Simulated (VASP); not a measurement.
Write the native input for VASP 6.6.1 that does the following.

```yaml
Task: single point
Functional: PBE
Potentials_or_basis: VASP PAW PBE potentials, release 64 (Cm, Sb)
Cutoff: 520 eV
k_mesh: 8 × 8 × 8
Occupations: gaussian, width 0.05 eV
Spin: collinear spin
Starting_moments: "[7.84, 0.0] μB"
Hubbard_terms: Cm f U = 4.0 eV
Dipole_correction: no
k_mesh_for_the_DOS: 12 × 12 × 12
Occupations_for_the_DOS: tetrahedron
Further_INCAR_settings: ALGO = Normal; EDIFF = 1e-06
```

Crystal: CmSb.

```
CELL_PARAMETERS angstrom
3.85895 0.00000 0.00000
0.00000 3.85895 0.00000
0.00000 0.00000 3.85895
ATOMIC_POSITIONS crystal
Cm 0.00000 0.00000 0.00000
Sb 0.50000 0.50000 0.50000
```

The input as run:

POSCAR

```
CmSb
1.0
    3.8589488354      0.0000000000      0.0000000000
    0.0000000000      3.8589488354      0.0000000000
    0.0000000000      0.0000000000      3.8589488354
Cm Sb
1 1
Direct
    0.0000000000      0.0000000000      0.0000000000
    0.5000000000      0.5000000000      0.5000000000
```

INCAR.step1

```
SYSTEM = CmSb
PREC = Accurate
ENCUT = 520
EDIFF = 1E-6
ISMEAR = 0
SIGMA = 0.05
LREAL = .FALSE.
LASPH = .TRUE.
NELM = 150
ALGO = Normal
ISIF = 2
LWAVE = .FALSE.
LCHARG = .TRUE.
ISPIN = 2
MAGMOM = 7.84 0
LMAXMIX = 6
LDAU = .TRUE.
LDAUTYPE = 2
LDAUL = 3 -1
LDAUU = 4 0
LDAUJ = 0 0
LDAUPRINT = 1
GGA = PE
NBANDS = 22
```

KPOINTS.step1

```
Automatic mesh
0
G
  8 8 8
  0 0 0
```

INCAR.step2

```
SYSTEM = CmSb
PREC = Accurate
ENCUT = 520
EDIFF = 1E-6
ISMEAR = -5
SIGMA = 0.05
LREAL = .FALSE.
LASPH = .TRUE.
NELM = 150
ALGO = Normal
ISIF = 2
LWAVE = .FALSE.
LCHARG = .FALSE.
ISPIN = 2
MAGMOM = 7.84 0
LORBIT = 11
LMAXMIX = 6
LDAU = .TRUE.
LDAUTYPE = 2
LDAUL = 3 -1
LDAUU = 4 0
LDAUJ = 0 0
LDAUPRINT = 1
GGA = PE
NEDOS = 2001
ICHARG = 11
```

KPOINTS.step2

```
Automatic mesh
0
G
  12 12 12
  0 0 0
```

Potentials or basis: VASP PAW PBE potentials, release 64 (Cm, Sb).

Launch:

```console
$ cat potpaw_PBE.64/Cm/POTCAR potpaw_PBE.64/Sb/POTCAR > POTCAR
$ cp INCAR.step1 INCAR
$ cp KPOINTS.step1 KPOINTS
$ mpirun -np 1 vasp_std > vasp.out
$ cp INCAR.step2 INCAR
$ cp KPOINTS.step2 KPOINTS
$ mpirun -np 1 vasp_std > vasp.out
```

It gave:

- Net moment: 7.38 μB per cell
- Site moments: Cm +7.04; Sb -0.09 μB
- Valence electrons inside the program's atomic spheres: Cm 16.08; Sb 2.50

Caveat: the magnetic or orbital state may not be the lowest; the U is typed as a test and isn't derived for this compound.

Run time: 2.4 min on 1 thread of Intel(R) Xeon(R) 6975P-C (Granite Rapids) (shared host), peak memory 0.31 GiB.
